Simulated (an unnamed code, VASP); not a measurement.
**Te: VASP beside the unnamed code**

```
Te
1.0
     3.18909    0.00000    0.00000
     0.00000    3.18909    0.00000
     0.00000    0.00000    3.18909
Te
1
Cartesian
  0.0000 0.0000 0.0000
```

Alike in both runs: task single point; functional r2SCAN; k mesh 11 × 11 × 11; occupations fermi-dirac, width 0.1 eV; no spin polarisation.

|  | VASP | unnamed code |
| --- | --- | --- |
| version | VASP 6.6.1 | unnamed code |
| potentials or method | VASP PAW PBE potentials, release 64 (Te) | plane waves (500 eV) with PAW, scalar-relativistic |
| plane-wave cutoff (eV) | 520 | 500 |
| valence electrons in the cell | 6 | 16 |

|  | VASP | unnamed code | unnamed code less VASP |
| --- | --- | --- | --- |
| pressure (GPa) | -0.1 | 0.0 | +0.04 |

VASP's potentials were made for PBE, not for r2SCAN. The functional is the same, so the differences come from potentials, cutoffs and numerics. VASP's potentials hold 6 valence electrons a cell and the unnamed code's 16, so a difference there can come from the potentials and not from the codes.

Neither program's run includes spin-orbit coupling.

Cost of the runs:

- unnamed code: 5.9 s of wall time on 1 thread of an Intel Xeon Platinum 8259CL (Skylake/Cascade Lake), started by `dft run input.yaml --threads 1 --pin off --max-ram 3584MiB --backend cpu --events-out ev --progress --plain --runs-dir out`.

Each run was timed once on a host shared with other jobs, which can slow it. A run may also have computed things that aren't shown. The unnamed code was a development build.
